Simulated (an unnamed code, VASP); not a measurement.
# ScH3: VASP beside the unnamed code

File INCAR:

```
SYSTEM = ScH3
PREC = Accurate
ENCUT = 520
EDIFF = 1E-6
ISMEAR = 0
SIGMA = 0.1
LREAL = Auto
LASPH = .TRUE.
NELM = 100
ALGO = Normal
ISIF = 2
LWAVE = .FALSE.
LCHARG = .FALSE.
GGA = PE
NBANDS = 42
```

KPOINTS

```
regular mesh
0
G
  4 4 4
  0 0 0
```

File POSCAR:

```
ScH3
1.0
    7.1703815300      0.0000000000      0.0000000000
    0.0000000000      7.1703815300      0.0000000000
    0.0000000000      0.0000000000      7.1703815300
Sc H
4 12
Direct
    0.8750000000      0.1250000000      0.6250000000
    0.3750000000      0.3750000000      0.3750000000
    0.1250000000      0.6250000000      0.8750000000
    0.6250000000      0.8750000000      0.1250000000
    0.6250000000      0.2500000000      0.5000000000
    0.1250000000      0.2500000000      0.5000000000
    0.0000000000      0.8750000000      0.7500000000
    0.0000000000      0.3750000000      0.7500000000
    0.7500000000      0.0000000000      0.3750000000
    0.7500000000      0.0000000000      0.8750000000
    0.2500000000      0.5000000000      0.1250000000
    0.2500000000      0.5000000000      0.6250000000
    0.5000000000      0.1250000000      0.2500000000
    0.5000000000      0.6250000000      0.2500000000
    0.8750000000      0.7500000000      0.0000000000
    0.3750000000      0.7500000000      0.0000000000
```

Input for the unnamed code:

```yaml
crystal:
  lattice:
    - [7.17038153, 0.0, 0.0]
    - [0.0, 7.17038153, 0.0]
    - [0.0, 0.0, 7.17038153]
  atoms:
    - { symbol: Sc, position: [0.875, 0.125, 0.625] }
    - { symbol: Sc, position: [0.375, 0.375, 0.375] }
    - { symbol: Sc, position: [0.125, 0.625, 0.875] }
    - { symbol: Sc, position: [0.625, 0.875, 0.125] }
    - { symbol: H, position: [0.625, 0.25, 0.5] }
    - { symbol: H, position: [0.125, 0.25, 0.5] }
    - { symbol: H, position: [0.0, 0.875, 0.75] }
    - { symbol: H, position: [0.0, 0.375, 0.75] }
    - { symbol: H, position: [0.75, 0.0, 0.375] }
    - { symbol: H, position: [0.75, 0.0, 0.875] }
    - { symbol: H, position: [0.25, 0.5, 0.125] }
    - { symbol: H, position: [0.25, 0.5, 0.625] }
    - { symbol: H, position: [0.5, 0.125, 0.25] }
    - { symbol: H, position: [0.5, 0.625, 0.25] }
    - { symbol: H, position: [0.875, 0.75, 0.0] }
    - { symbol: H, position: [0.375, 0.75, 0.0] }
basis:
  ecutwfc: 420
kpoints:
  mp_grid: { grid: [4, 4, 4] }
hamiltonian:
  xc: pbe
scf:
  occupations: { method: gaussian, width: 0.1 }
  lower_state_search: "off"
output:
  forces: true
  stress: true
  eigenvalues: true
```

Alike in both runs: task single point; functional PBE; k mesh 4 × 4 × 4; occupations gaussian, width 0.1 eV; no spin polarisation.

|  | VASP | unnamed code |
| --- | --- | --- |
| version | VASP 6.6.1 | unnamed code |
| potentials or method | VASP PAW PBE potentials, release 64 (Sc_sv, H), cutoff 520 eV | scalar-relativistic, plane waves, PAW |
| valence electrons in the cell | 56 | 56 |

```csv
,VASP,unnamed code,unnamed code less VASP
gap on the k mesh at the Fermi level (eV),2.29,2.29,+0.003
least direct gap on the mesh (eV),2.29,2.29,+0.003
pressure (GPa),-7.0,-7.0,+0.02
```

The functional is the same, so the differences come from potentials, cutoffs and numerics.

Time and hardware:

- unnamed code: 7.5 s of wall time on 1 thread of an Arm Neoverse V2, started by `dft run input.yaml --threads 1 --pin off --max-ram 2560MiB --backend cpu --events-out ev --progress --plain --runs-dir out`.

Each run was timed once on a shared host, so it is rough. A time includes anything else that the run computed. The unnamed code was a development build. These times show the scale of the cost.
